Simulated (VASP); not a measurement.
# Ag2Pt19 in VASP: single point with PBE

Aim: the single point of Ag2Pt19 with PBE.

All numbers are computed with VASP 6.6.1; they aren't measurements. Logs are shortened: lines on timing, memory, paths and dates and some standing lists are left out, and cuts for length are marked.

### Step 1. The cell of the first run

The cell holds a slab with vacuum, 21 atoms: a = 4.806 Å, b = 4.806 Å, c = 30.593 Å, α = 90.00°, β = 90.00°, γ = 60.00°.

### Step 2. Single point, PBE

INCAR reads:

```
SYSTEM = Ag2Pt19
PREC = Accurate ; ENCUT = 520
EDIFF = 1E-7 ; ISMEAR = 0
SIGMA = 0.1 ; LREAL = Auto
LASPH = .TRUE. ; NELM = 100
ALGO = Normal ; ISIF = 2
LWAVE = .FALSE. ; LCHARG = .TRUE.
LDIPOL = .TRUE. ; IDIPOL = 3
DIPOL = 0.5 0.5 0.500 ; GGA = PE
LELF = .TRUE. ; LVHAR = .TRUE.
LVACPOTAV = .TRUE. ; NBANDS = 122
```

KPOINTS reads:

```
regular mesh
0
G
  10 10 1
  0 0 0
```

POSCAR reads:

```
Ag2Pt19
1.0
    4.1620305140      2.4029494377      0.0000000000
    0.0000000000      4.8058988753      0.0000000000
    0.0000000000      0.0000000000     30.5931347378
Pt Ag
19 2
Direct
    0.0000000000      0.0000000000      0.2710578550
    0.3333333333      0.3333333333      0.2710578550
    0.6666666667      0.6666666667      0.2711535887
    0.3332112250      0.0001221083      0.3477327494
    0.6666666667      0.3332112250      0.3477327494
    0.0001221083      0.6666666667      0.3477327494
    0.6666666667      0.9997818114      0.4234863422
   -0.0002181886      0.3335515220      0.4234863422
    0.3335515220      0.6666666667      0.4234863422
    0.0000000000      1.0000000000      0.4991005014
    0.3333333333      0.3333333333      0.4991005014
    0.6666666667      0.6666666667      0.4994587061
    0.3322684757      0.0010648577      0.5752480477
    0.6666666667      0.3322684757      0.5752480477
    0.0010648577      0.6666666667      0.5752480477
    0.6666666667      0.0033704355      0.6519266923
    1.0033704355      0.3299628979      0.6519266923
    0.3299628979      0.6666666667      0.6519266923
    0.6666666667      0.6666666667      0.7240349341
    1.0000000000      0.0000000000      0.7349272819
    0.3333333333      0.3333333333      0.7349272819
```

Potentials or basis: VASP PAW PBE potentials, release 64 (Pt, Ag).

Run with:

```bash
> cat potpaw_PBE.64/Pt/POTCAR potpaw_PBE.64/Ag/POTCAR > POTCAR
> mpirun -np 1 vasp_std > vasp.out
```

OUTCAR:

```text
SYSTEM = Ag2Pt19
   PREC = Accurate
   ENCUT = 520
   EDIFF = 1E-7
   ISMEAR = 0
   LREAL = Auto
   LASPH = .TRUE.
   NELM = 100
   ISIF = 2
   GGA = PE

 ion  position               nearest neighbor table
   1  0.000  0.000  0.271-   2 2.77   2 2.77   2 2.77   3 2.77   3 2.77   3 2.77   5 2.84   6 2.84
                             4 2.84
   2  0.333  0.333  0.271-   1 2.77   1 2.77   1 2.77   3 2.77   3 2.77   3 2.77   4 2.84   6 2.84
                             5 2.84
   3  0.667  0.667  0.271-   2 2.77   2 2.77   1 2.77   1 2.77   1 2.77   2 2.77   6 2.84   4 2.84
                             5 2.84
   4  0.333  0.000  0.348-   5 2.77   6 2.77   6 2.77   5 2.77   5 2.78   6 2.78   9 2.82   7 2.82
                             8 2.82   3 2.84   2 2.84   1 2.84
   5  0.667  0.333  0.348-   6 2.77   4 2.77   6 2.77   4 2.77   4 2.78   6 2.78   9 2.82   8 2.82
                             7 2.82   3 2.84   1 2.84   2 2.84
   6  0.000  0.667  0.348-   5 2.77   4 2.77   5 2.77   4 2.77   4 2.78   5 2.78   7 2.82   8 2.82
                             9 2.82   3 2.84   1 2.84   2 2.84
   7  0.667  1.000  0.423-   8 2.77   9 2.77   8 2.78   9 2.78   9 2.78   8 2.78  10 2.81  11 2.81
                             6 2.82   4 2.82   5 2.82  12 2.82
   8  1.000  0.334  0.423-   7 2.77   9 2.77   9 2.78   7 2.78   7 2.78   9 2.78  11 2.81  10 2.81
                             6 2.82   5 2.82   4 2.82  12 2.82
   9  0.334  0.667  0.423-   8 2.77   7 2.77   8 2.78   7 2.78   7 2.78   8 2.78  10 2.81  11 2.81
[... 11 lines left out ...]
  15  0.001  0.667  0.575-  14 2.77  14 2.77  13 2.77  13 2.77  13 2.78  14 2.78  12 2.82  10 2.83
                            11 2.83  18 2.83  16 2.85  17 2.85
  16  0.667  0.003  0.652-  19 2.74  18 2.76  18 2.76  17 2.76  17 2.76  17 2.80  18 2.80  14 2.83
                            15 2.85  13 2.85  20 3.00  21 3.00
  17  0.003  0.330  0.652-  19 2.74  18 2.76  16 2.76  16 2.76  18 2.76  16 2.80  18 2.80  13 2.83
                            15 2.85  14 2.85  21 3.00  20 3.00
  18  0.330  0.667  0.652-  19 2.74  16 2.76  16 2.76  17 2.76  17 2.76  17 2.80  16 2.80  15 2.83
                            14 2.85  13 2.85  20 3.00  21 3.00
  19  0.667  0.667  0.724-  17 2.74  16 2.74  18 2.74  21 2.79  21 2.79  20 2.79  20 2.79  20 2.79
                            21 2.79
  20  0.000  0.000  0.735-  21 2.77  21 2.77  21 2.77  19 2.79  19 2.79  19 2.79  16 3.00  18 3.00
                            17 3.00
  21  0.333  0.333  0.735-  20 2.77  20 2.77  20 2.77  19 2.79  19 2.79  19 2.79  17 3.00  16 3.00
                            18 3.00

  LATTYP: Found a hexagonal cell.
 ALAT       =     4.8058988753
 C/A-ratio  =     6.3657466650

  Lattice vectors:

 A1 = (   0.0000000000,  -4.8058988753,   0.0000000000)
 A2 = (   4.1620305140,   2.4029494377,   0.0000000000)
 A3 = (   0.0000000000,   0.0000000000,  30.5931347378)

Analysis of symmetry for initial positions (statically):
=====================================================================
[... 171 lines left out ...]
   IMIX   =      4    mixing-type and parameters
     AMIX     =   0.40;   BMIX     =  1.00
     AMIX_MAG =   1.60;   BMIX_MAG =  1.00
  volume/ion in A,a.u.               =      29.14       196.64
  Fermi-wavevector in a.u.,A,eV,Ry     =   1.149791  2.172790 17.987159  1.322019
  Thomas-Fermi vector in A             =   2.286458
   LORBIT       =      0    0 simple, 1 ext, 2 COOP (PROOUT), +10 PAW based schemes
   GGA     = PE    functional components
   LHFCALC =     F    Hartree Fock is set to
   AEXX    =    0.0000 exact exchange contribution
   IVDW    =     0    specifies the selected vdW correction
   LEPSILON=     F    determine dielectric tensor
   LRPA    =     F    only Hartree local field effects (RPA)
 non-spin polarized calculation
 Gauss-broadening in eV      SIGMA  =   0.10
  energy-cutoff  :      520.00
  volume of cell :      611.93
 maximum number of plane-waves:     16539
   NGX = 17   NGY = 17   NGZ =113

 dipolmoment           0.000000      0.000000      0.008385 electrons x Angstroem

 number of electron     211.9999984 magnetization

 dipolmoment           0.000000      0.000000     -0.071607 electrons x Angstroem

 Free energy of the ion-electron system (eV)
  ---------------------------------------------------
  ext. energy  EPLUGINS =         0.00000000
  ---------------------------------------------------
  free energy    TOTEN  =      -118.14940256 eV

  energy without entropy =     -117.96594627  energy(sigma->0) =     -118.05767441

 E-fermi :   3.0590     XC(G=0):  -7.6629

 val. band max:        3.0558527125   @ k =   0.5000   0.2000   0.0000
 cond. band min:       3.0614620694   @ k =   0.5000   0.1000   0.0000
 fundamental gap:      0.0056093569
 Fermi energy:         3.0590321100

 k-point     1 :       0.0000    0.0000    0.0000
  band No.  band energies     occupation
      1      -6.6293      2.00000
      2      -5.9978      2.00000
      3      -5.2146      2.00000
      4      -4.4888      2.00000
      5      -4.1079      2.00000
      6      -3.8744      2.00000
[... 1683 lines left out ...]
    117       3.3549      0.00003
    118       4.0216      0.00000
 [bands above 118 left out]

------------------------ aborting loop because EDIFF is reached ----------------------------------------

  FORCE on cell =-STRESS in cart. coord.  units (eV):
  Direction    XX          YY          ZZ          XY          YZ          ZX
  --------------------------------------------------------------------------------------
  -------------------------------------------------------------------------------------
  Total       -2.1205639     -2.1205639     -1.0477723     -0.0000000      0.0000000      0.0000000
  in kB       -5.5521102     -5.5521102     -2.7433021     -0.0000000      0.0000000      0.0000000
  external PRESSURE =      -4.6158408 kB  Pullay stress =       0.0000000 kB

 VOLUME and BASIS-vectors are now :
 -----------------------------------------------------------------------------
  energy-cutoff  :      520.00
  volume of cell :      611.93
      direct lattice vectors                 reciprocal lattice vectors
     4.162030514  2.402949438  0.000000000     0.240267340  0.000000000  0.000000000
     0.000000000  4.805898875  0.000000000    -0.120133670  0.208077620  0.000000000
     0.000000000  0.000000000 30.593134738     0.000000000  0.000000000  0.032687072

 POSITION                                       TOTAL-FORCE (eV/Angst)
 -----------------------------------------------------------------------------------
      0.00000      0.00000      8.29251         0.000000      0.000000      0.022674
      1.38734      2.40295      8.29251         0.000000      0.000000      0.022674
      2.77469      4.80590      8.29544         0.000000      0.000000      0.015083
      1.38684      0.80128     10.63823         0.000659     -0.000380      0.000884
      2.77469      3.20335     10.63823         0.000000      0.000761      0.000884
      0.00051      3.20423     10.63823        -0.000659     -0.000380      0.000884
[... 13 lines left out ...]
      0.00000      0.00000     22.48373         0.000000      0.000000     -0.007776
      1.38734      2.40295     22.48373         0.000000      0.000000     -0.007776
 -----------------------------------------------------------------------------------
    total drift:                               -0.000001     -0.000000     -0.000096

  FREE ENERGIE OF THE ION-ELECTRON SYSTEM (eV)
  ---------------------------------------------------
  free  energy   TOTEN  =      -118.1494025562 eV

  energy  without entropy=     -117.9659462717  energy(sigma->0) =     -118.05767441

 vacuum level on the upper side and lower side of the slab         8.145         8.792
```

OSZICAR:

```text
N       E                     dE             d eps       ncg     rms          rms(c)
DAV:   1     0.147447858224E+04    0.14745E+04   -0.10206E+05  3424   0.157E+03
DAV:   2    -0.284451428842E+02   -0.15029E+04   -0.14175E+04  3794   0.329E+02
DAV:   3    -0.120565322776E+03   -0.92120E+02   -0.83926E+02  4208   0.690E+01
[... 43 lines left out ...]
DAV:  47    -0.118149401608E+03   -0.43075E-06   -0.67479E-08  1998   0.106E-03    0.609E-04
DAV:  48    -0.118149402127E+03   -0.51910E-06   -0.14338E-08  1944   0.381E-04    0.308E-04
DAV:  49    -0.118149402321E+03   -0.19444E-06   -0.46984E-09  1936   0.176E-04    0.322E-04
DAV:  50    -0.118149402470E+03   -0.14844E-06   -0.36051E-09  1890   0.199E-04    0.312E-04
DAV:  51    -0.118149402556E+03   -0.86402E-07   -0.23328E-09  1884   0.174E-04
   1 F= -.11814940E+03 E0= -.11805767E+03  d E =-.183456E+00
```

Run time: 70 min. Hardware: 1 thread of Intel Xeon Platinum 8488C (Sapphire Rapids), shared host; peak memory 1 GiB.

What came out:

```
Free energy            : -118.1494 eV
Largest force          : 0.023 eV/Å
Band gap on the k mesh : zero (band 106 reaches 3.17 eV, above the bottom of band 107 at 2.82 eV)
```

Forces on the atoms (eV/Å):
```
Pt   0.000  0.000  0.023
Pt   0.000  0.000  0.023
Pt   0.000  0.000  0.015
Pt   0.001  0.000  0.001
Pt   0.000  0.001  0.001
Pt  -0.001  0.000  0.001
Pt   0.000  0.000 -0.001
Pt   0.000  0.000 -0.001
Pt   0.000  0.000 -0.001
Pt   0.000  0.000  0.000
Pt   0.000  0.000  0.000
Pt   0.000  0.000 -0.003
Pt  -0.001  0.001 -0.004
Pt   0.000 -0.002 -0.004
Pt   0.001  0.001 -0.004
Pt   0.000 -0.004 -0.004
Pt  -0.004  0.002 -0.004
Pt   0.004  0.002 -0.004
Pt   0.000  0.000 -0.019
Ag   0.000  0.000 -0.008
Ag   0.000  0.000 -0.008
```

Levels at points of the mesh, in eV from the Fermi level:
| k point | band 101 | band 102 | band 103 | band 104 | band 105 | band 106 | band 107 | band 108 | band 109 | band 110 |
| --- | --- | --- | --- | --- | --- | --- | --- | --- | --- | --- |
| (0.00, 0.00, 0.00) | -0.40 | -0.30 | -0.30 | -0.25 | -0.24 | -0.22 | -0.22 | -0.11 | -0.11 | -0.03 |
| (0.50, 0.00, 0.00) | -0.36 | -0.23 | -0.20 | -0.11 | -0.03 | 0.11 | 0.15 | 0.21 | 0.23 | 0.30 |

Caveat: spin-orbit coupling is left out, which moves the levels of the heavy elements.
